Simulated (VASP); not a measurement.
Crystal: As.

```
As
1.0
     4.69391    0.00000    0.00000
    -2.34695    4.06504    0.00000
     0.00000    0.00000    2.87736
As
3
Cartesian
  0.0000 0.0000 0.0000
  0.0000 2.7100 1.4387
  2.3470 1.3550 1.4387
```

This isn't the form of As at room conditions, which is rhombohedral.

* Program: VASP 6.6.1
* Task: relaxation of cell and atoms
* Functional: RPBE
* Potentials or basis: VASP PAW PBE potentials, release 64 (As)
* Cutoff: 500 eV
* k mesh: 8 × 8 × 11
* Occupations: fermi-dirac, width 0.1 eV
* Spin: no spin polarisation

At the start: pressure 6.5 GPa; volume 18.30 Å³/atom.

Task: Where does the relaxation end?

Result: Over 5 steps the energy falls by 39.1 meV/atom and the volume is 19.62 Å³/atom (+7.2 %); space group P6/mmm (No. 191, to 0.1 Å) before and after.

The path:
```
step  energy change (eV)  largest force (eV/Å)  pressure (GPa)  volume (Å³)
   1              0.0000                0.0000            6.53        54.90
   2             -0.0975                0.0000           -2.54        61.01
   3             -0.1094                0.0000           -0.62        59.38
   4             -0.1168                0.0000           -0.19        58.97
   5             -0.1173                0.0000           -0.05        58.86
```

Final structure:
```
CELL_PARAMETERS angstrom
4.88457 0.00000 0.00000
-2.44228 4.23016 0.00000
0.00000 0.00000 2.84846
ATOMIC_POSITIONS crystal
As 0.00000 0.00000 0.00000
As 0.33333 0.66667 0.50000
As 0.66667 0.33333 0.50000
```

Caveat: the PAW data sets were made with another functional, which shifts forces and pressure a little; an odd number of electrons without spin polarisation forces a metal; a magnetic or distorted state may lie lower.

The RPBE cell relaxation behind this (3 atoms in its input) took 82 s of wall time on one MPI rank of Intel Xeon 8481C. Launch command: `mpirun -np 1 vasp_std > vasp.out`. The host was shared, so the time is rough.
